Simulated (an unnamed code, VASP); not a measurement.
## Co in VASP and in the unnamed code

Contents of INCAR:

```
  ALGO = Normal
  EDIFF = 1E-6
  ENCUT = 600
  GGA = PE
  GGA_COMPAT = False
  ISIF = 2
  ISMEAR = -1
  ISPIN = 2
  LASPH = True
  LCHARG = False
  LMAXMIX = 4
  LORBIT = 11
  LREAL = False
  LWAVE = False
  MAGMOM = -1.666 -1.666
  NBANDS = 20
  NELM = 200
  PREC = Accurate
  SIGMA = 0.05
```

Contents of KPOINTS:

```
k-points
0
Gamma
  14 14 10
```

File POSCAR:

```
Co
1.0
    2.5371416987      0.0000000000      0.0000000000
    0.0000000000      2.5371416987      0.0000000000
    0.0000000000      0.0000000000      3.5862463907
Co
2
Direct
    0.0000000000      0.0000000000      0.0000000000
    0.5000000000      0.5000000000      0.5000000000
```

Input for the unnamed code:

```yaml
crystal:
  lattice:
    - [2.5371416987, 0.0, 0.0]
    - [0.0, 2.5371416987, 0.0]
    - [0.0, 0.0, 3.5862463907]
  atoms:
    - { symbol: Co, position: [0.0, 0.0, 0.0], spin: -1.666 }
    - { symbol: Co, position: [0.5, 0.5, 0.5], spin: -1.666 }
hamiltonian:
  xc: pbe
  pseudopotentials:
    kind: paw
    paw:
      Co: "pseudopotentials/Co.paw"
basis:
  ecutwfc: 420
  fft_grid_basis: typed
kpoints:
  mp_grid: { grid: [14, 14, 10], shift: [0, 0, 0] }
magnetization:
  spin_polarized: true
scf:
  occupations: { method: fermi_dirac, width: 0.05 }
  lower_state_search: "off"
output:
  stress: true
```

Alike in both runs: task single point; functional PBE; k mesh 14 × 14 × 10; occupations fermi-dirac, width 0.05 eV; collinear spin.

|  | VASP | unnamed code |
| --- | --- | --- |
| version | VASP 6.6.1 | unnamed code |
| potentials or method | VASP PAW PBE potentials, release 64 (Co) | plane waves (420 eV) with PAW, scalar-relativistic |
| plane-wave cutoff (eV) | 600 | 420 |
| valence electrons in the cell | 18 | 34 |

```tsv
	VASP	unnamed code	unnamed code less VASP
pressure (GPa)	-10.6	-10.0	+0.56
traceless stress, the component that is largest in VASP (GPa)	-0.14	-0.17	-0.029
net moment per atom (μB)	1.70	1.71	+0.012
size of the moment on the site where the two differ most (μB)	1.73	1.79	+0.057
```

Site moments also hang on the region over which each program counts them. The functional is the same, so the differences come from potentials, cutoffs and numerics. VASP's potentials hold 18 valence electrons a cell and the unnamed code's 34, so a difference there can come from the potentials and not from the codes.

Time and hardware:

- unnamed code: 26 s of wall time on 1 thread of an Intel Xeon Platinum 8259CL (Skylake/Cascade Lake), started by `dft run input.yaml --threads 1 --pin off --max-ram 3584MiB --backend cpu --events-out ev --progress --plain --runs-dir out`.

Each run was timed once on a host shared with other jobs, which can slow it. A time includes anything else that the run computed. The unnamed code was a development build. These times show the scale of the cost.
